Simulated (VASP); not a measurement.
A run of VASP 6.6.1 is set up as follows.

File INCAR:

```
SYSTEM = Zn3Cr
PREC = Accurate
ENCUT = 520
EDIFF = 1E-7
ISMEAR = -1
SIGMA = 0.1
LREAL = .False.
LASPH = .True.
NELM = 150
ALGO = Normal
ISIF = 2
LWAVE = .False.
LCHARG = .False.
ISPIN = 2
MAGMOM = 0 0 0 0 0 0 2.4 2.4
LORBIT = 11
LMAXMIX = 4
GGA = PS
NBANDS = 62
```

The input KPOINTS:

```
regular mesh
0
Gamma
  3 6 6
  0 0 0
```

The input POSCAR:

```
Zn3Cr
1.0
    7.5555160000      0.0000000000      0.0000000000
    0.0000000000      3.7777580000      0.0000000000
    0.0000000000      0.0000000000      3.7777580000
Zn Cr
6 2
Direct
    0.0000000000      0.5000000000      0.5000000000
    0.2500000000      0.0000000000      0.5000000000
    0.2500000000      0.5000000000      0.0000000000
    0.5000000000      0.5000000000      0.5000000000
    0.7500000000      0.0000000000      0.5000000000
    0.7500000000      0.5000000000      0.0000000000
    0.0000000000      0.0000000000      0.0000000000
    0.5000000000      0.0000000000      0.0000000000
```

Potentials or basis: VASP PAW PBE potentials, release 64 (Zn, Cr_pv).

The run is started by

```sh
$ cat potpaw_PBE.64/Zn/POTCAR potpaw_PBE.64/Cr_pv/POTCAR > POTCAR
$ mpirun -np 1 vasp_std > vasp.out
```

**Question.** What does it give for the pressure?

**Answer.** -2.3 GPa.

**Question.** Predict the site moments.

**Answer.** Zn -0.05; Cr +2.12 μB.

Caveat: the PAW data sets were made with another functional, which shifts forces and pressure a little.

Run time: the PBEsol single point behind this (8 atoms in its input) took 11 min (wall time) on one MPI rank of Intel Xeon (Emerald Rapids). The host was shared, so the time is rough.
